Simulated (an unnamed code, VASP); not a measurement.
Two plane-wave programs on Ni

File INCAR:

```
PREC = Accurate
ENCUT = 520
EDIFF = 1E-7
ISMEAR = 0
SIGMA = 0.15
LREAL = False
LASPH = True
NELM = 150
ALGO = Normal
ISIF = 2
LWAVE = False
LCHARG = True
ISPIN = 2
MAGMOM = 0.5
LORBIT = 11
LMAXMIX = 4
GGA = PS
LELF = True
LVHAR = True
NBANDS = 15
```

The input KPOINTS:

```
regular mesh
0
Gamma
  24 24 24
```

The input POSCAR:

```
Ni
1.0
   -1.4944127076      1.4944127076      1.4944127076
    1.4944127076     -1.4944127076      1.4944127076
    1.4944127076      1.4944127076     -1.4944127076
Ni
1
Direct
    0.0000000000      0.0000000000      0.0000000000
```

Input for the unnamed code:

```yaml
crystal:
  lattice:
    - [-1.4944127076, 1.4944127076, 1.4944127076]
    - [1.4944127076, -1.4944127076, 1.4944127076]
    - [1.4944127076, 1.4944127076, -1.4944127076]
  atoms:
    - { symbol: Ni, position: [0.0, 0.0, 0.0], spin: 0.5 }
basis:
  ecutwfc: 420
kpoints:
  mp_grid: { grid: [24, 24, 24] }
hamiltonian:
  xc: pbesol
scf:
  occupations: { method: gaussian, width: 0.15 }
output:
  forces: true
  stress: true
  eigenvalues: true
  populations: true
magnetization:
  spin_polarized: true
```

Change from the starting cell: strain +0.080 along x and y, +0.080 along z, atoms carried along.

Alike in both runs: task single point; functional PBEsol; k mesh 24 × 24 × 24; occupations gaussian, width 0.15 eV; collinear spin.

```csv
,VASP,unnamed code
version,VASP 6.6.1,unnamed code
potentials or method,"VASP PAW PBE potentials, release 64 (Ni)","scalar-relativistic, plane waves, PAW"
plane-wave cutoff (eV),520,420
valence electrons in the cell,10,18
```

```tsv
	VASP	unnamed code	unnamed code less VASP
gap on the k mesh at the Fermi level (eV)	none	none	-
pressure (GPa)	-29.3	-29.8	-0.46
net moment per atom (μB)	0.64	0.65	+0.013
size of the moment on the site where the two differ most (μB)	0.66	0.69	+0.030
```

VASP's potentials were made for PBE, not for PBEsol. Site moments also hang on the region over which each program counts them. A gap of «none» marks a metal or a gap that the smearing closes. Both programs put the cell under strong tension, so it lies far from rest at this level. VASP's potentials hold 10 valence electrons a cell and the unnamed code's 18, so a difference there can come from the potentials and not from the codes.

How long it took:

- unnamed code: 16 s of wall time on 1 thread of an Intel Xeon at 2.7 GHz, started by `dft run input.yaml --threads 1 --pin off --max-ram 2560MiB --backend cpu --events-out ev --progress --plain --runs-dir out`.

Each time is that of a single run on a shared host, so it is rough. A run may also have computed things that aren't shown. The unnamed code was a development build.
